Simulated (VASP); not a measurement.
Runs of VASP 6.6.1 on Os. The structure is that of space group P6_3/mmc (No. 194), or close to it. The cells are those of the table. 

| cell | gap on the mesh (eV) | pressure (GPa) |
| --- | --- | --- |
| a = 2.757, b = 2.757, c = 4.355 Å, angles 90.0, 90.0, 120.0°, 2 atoms | none | (a) |
| a = 2.770, b = 2.770, c = 4.377 Å, angles 90.0, 90.0, 120.0°, 2 atoms | none | -17.8 |
| a = 2.716, b = 2.716, c = 4.291 Å, angles 90.0, 90.0, 120.0°, 2 atoms | none | (b) |
| a = 2.707, b = 2.707, c = 4.320 Å, angles 90.0, 90.0, 120.0°, 2 atoms | none | 6.5 |
| a = 2.734, b = 2.734, c = 4.449 Å, angles 90.0, 90.0, 120.0°, 2 atoms | none | -14.4 |

Alike in all rows: task electric field gradients; level PBEsol; potentials or basis VASP PAW PBE potentials, release 64 (Os); no spin polarisation; k mesh 15 × 15 × 9; cutoff (eV) 520; smearing fermi-dirac 0.05 eV.

Problem. Fill in the values left out.

Solution. (a) -12.4; (b) 6.7.

Caveats: the PAW data sets were made with another functional, which shifts forces and pressure a little; spin-orbit coupling is left out, which moves the levels of the heavy elements; the cell stands under tension (at least some runs); the cell stands under pressure (at least some runs); the stress differs along the axes, from 3 to 8 GPa (at least some runs); the stress differs along the axes, from -26 to -9 GPa (at least some runs).

A k mesh can miss the band edges, and the runs leave out spin-orbit coupling on Os.

A gap of «none» marks levels without a gap at the run's occupations.

Run times: 5 timed runs behind this (inputs of 2 atoms) took 32 to 73 s of wall time each (median 63 s), on one MPI rank of Intel Xeon (Emerald Rapids) or Intel Xeon 8481C. Launch command: `mpirun -np 1 vasp_std > vasp.out`. The hosts were shared, so the times are rough.
